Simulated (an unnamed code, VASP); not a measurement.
## One calculation of Cs4Zn, two programs

```
CELL_PARAMETERS angstrom
-3.10114 3.10114 3.44694
3.10114 -3.10114 3.44694
3.10114 3.10114 -3.44694
ATOMIC_POSITIONS crystal
Cs 0.43184 0.93184 0.86367
Cs 0.06816 0.56816 0.13633
Cs 0.93184 0.06816 0.50000
Cs 0.56816 0.43184 0.50000
Zn 0.50000 0.50000 0.00000
```

Alike in both runs: task relaxation of cell and atoms; functional PBE; k mesh 4 × 4 × 4; occupations gaussian, width 0.1 eV; no spin polarisation.

|  | VASP | unnamed code |
| --- | --- | --- |
| version | VASP 6.6.1 | unnamed code |
| potentials or method | VASP PAW PBE potentials, release 64 (Cs_sv, Zn), cutoff 600 eV | scalar-relativistic, plane waves, PAW |
| valence electrons in the cell | 48 | 48 |

VASP gave:

* gap on the k mesh at the Fermi level, each at its own relaxed structure (eV): none
* relaxed volume (Å³/atom): 83.71
* relaxed length of the cell vector where the two differ most in proportion (Å): 8.164

**Question.** What did the unnamed code give for the same quantities?

**Answer.** gap on the k mesh at the Fermi level, each at its own relaxed structure (eV): none; relaxed volume (Å³/atom): 80.24; relaxed length of the cell vector where the two differ most in proportion (Å): 8.049.

A gap of «none» marks a metal or a gap that the smearing closes.

Neither program's run includes spin-orbit coupling. Noted on VASP's run: the volume moved by over 15 %.

Time and hardware:

- unnamed code: 37 s of wall time on 1 thread of an AMD EPYC 9R45 (Zen 5), started by `dft run input.yaml --threads 1 --pin off --max-ram 2560MiB --backend cpu --events-out ev --progress --plain --runs-dir out`.

Each run was timed once on a host shared with other jobs, which can slow it. The unnamed code's time covers its whole relaxation, of 14 steps. The unnamed code was a development build.
